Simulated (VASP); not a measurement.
A run of VASP 6.6.1 is set up as follows.

The input INCAR:

```
PREC = Accurate ; ENCUT = 520
EDIFF = 1E-6 ; ISMEAR = 0
SIGMA = 0.1 ; LREAL = False
LASPH = True ; NELM = 120
ALGO = Normal ; ISIF = 2
LWAVE = False ; LCHARG = False
LDIPOL = True ; IDIPOL = 3
DIPOL = 0.5 0.5 0.309 ; GGA = PE
NBANDS = 68 ; GGA_COMPAT = False
NELMDL = -8
```

Contents of KPOINTS:

```
Automatic mesh
0
Gamma
  6 6 1
```

The input POSCAR:

```
Pb8N
1.0
    7.1295023335      0.0000000000      0.0000000000
   -3.5647511668      6.1743301372      0.0000000000
    0.0000000000      0.0000000000     18.1234889141
Pb N
8 1
Direct
    0.3333333333      0.1666666667      0.2207080557
    0.3333333333      0.6666666667      0.2207080557
    0.8333333333      0.1666666667      0.2207080557
    0.8333333333      0.6666666667      0.2207080557
    0.1666666667      0.3333333334      0.3654643400
    0.1666666667      0.8333333334      0.3654643400
    0.6666666667      0.3333333334      0.3654643400
    0.6666666667      0.8333333333      0.3654643400
    0.1666666667      0.5833333333      0.4333430152
```

Potentials or basis: VASP PAW PBE potentials, release 64 (Pb_d, N).

Launch:

```console
$ cat potpaw_PBE.64/Pb_d/POTCAR potpaw_PBE.64/N/POTCAR > POTCAR
$ mpirun -np 1 vasp_std > vasp.out
```

Question: Predict the band gap on the k mesh.

Answer: Zero (an odd number of electrons rules out a gap without spin polarisation).

Question: What does it give for the largest force?

Answer: 0.664 eV/Å.

Forces in eV/Å, atoms in the order of the input:
```
Pb   0.133  0.077 -0.363
Pb   0.208  0.120 -0.619
Pb  -0.130  0.084 -0.244
Pb   0.007 -0.155 -0.244
Pb  -0.002 -0.218  0.415
Pb  -0.190  0.107  0.415
Pb   0.203  0.117  0.384
Pb  -0.100 -0.058  0.251
N   -0.129 -0.075  0.006
```

Caveat: spin-orbit coupling is left out, which moves the levels of the heavy elements.

Run time: the PBE single point behind this (9 atoms in its input) took 46 min of wall time on one MPI rank of AMD EPYC (Zen 3). The host was shared, so the time is rough.
